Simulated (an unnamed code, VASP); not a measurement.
# BN: VASP beside the unnamed code

The input INCAR:

```
PREC = Accurate
ENCUT = 600
EDIFF = 1E-6
ISMEAR = 0
SIGMA = 0.05
LREAL = F
LASPH = T
NELM = 120
ALGO = Normal
ISIF = 2
LWAVE = F
LCHARG = F
GGA = PE
NBANDS = 16
GGA_COMPAT = F
```

The input KPOINTS:

```
regular mesh
0
Gamma
  10 10 6
```

Contents of POSCAR:

```
BN
1.0
    0.0000000000     -1.8130010000     -1.8130010000
    0.0000000000      1.8130010000     -1.8130010000
    3.6260020000      0.0000000000      0.0000000000
B N
2 2
Direct
    0.5413678757      0.4586321243      0.5000000000
   -0.0413678757      0.0413678757      0.0000000000
    0.0367540821      0.5367540821      0.2500000000
    0.4632459179     -0.0367540821      0.7500000000
```

Input for the unnamed code:

```yaml
crystal:
  lattice:
    - [0.0, -1.813001, -1.813001]
    - [0.0, 1.813001, -1.813001]
    - [3.626002, 0.0, 0.0]
  atoms:
    - { symbol: B, position: [0.5413678757, 0.4586321243, 0.5] }
    - { symbol: B, position: [-0.0413678757, 0.0413678757, 0.0] }
    - { symbol: "N", position: [0.0367540821, 0.5367540821, 0.25] }
    - { symbol: "N", position: [0.4632459179, -0.0367540821, 0.75] }
basis:
  ecutwfc: 420
kpoints:
  mp_grid: { grid: [10, 10, 6] }
hamiltonian:
  xc: pbe
scf:
  occupations: { method: gaussian, width: 0.05 }
output:
  forces: true
  stress: true
  eigenvalues: true
```

Change from the starting cell: mode 4 (694.6 1/cm) frozen in, largest displacement +0.150 Å.

Alike in both runs: task single point; functional PBE; k mesh 10 × 10 × 6; occupations gaussian, width 0.05 eV; no spin polarisation.

|  | VASP | unnamed code |
| --- | --- | --- |
| version | VASP 6.6.1 | unnamed code |
| potentials or method | VASP PAW PBE potentials, release 64 (B, N) | scalar-relativistic, plane waves, PAW |
| plane-wave cutoff (eV) | 600 | 420 |
| valence electrons in the cell | 16 | 16 |

The unnamed code gave:

* gap on the k mesh at the Fermi level (eV): 3.72
* least direct gap on the mesh (eV): 4.01
* pressure (GPa): -1.0
* traceless stress, the component that is largest in VASP (GPa): 4.74
* rms of the force components (eV/Å): 1.763

Problem. Estimate VASP's values.

Solution. gap on the k mesh at the Fermi level (eV): 3.71; least direct gap on the mesh (eV): 4.00; pressure (GPa): -1.1; traceless stress, the component that is largest in VASP (GPa): 4.75; rms of the force components (eV/Å): 1.763.

Atom by atom the forces differ by 0.004 eV/Å (rms over components). With one functional, cell and mesh, what is left measures potentials, basis and numerics.

Run times:

- unnamed code: 1.5 s of wall time on 2 threads of an Arm Neoverse V2, started by `dft run input.yaml --threads 2 --pin off --max-ram 5120MiB --backend cpu --events-out ev --progress --plain --runs-dir out`.

Each run was timed once on a shared host, so it is rough. A time includes anything else that the run computed. The unnamed code was a development build.
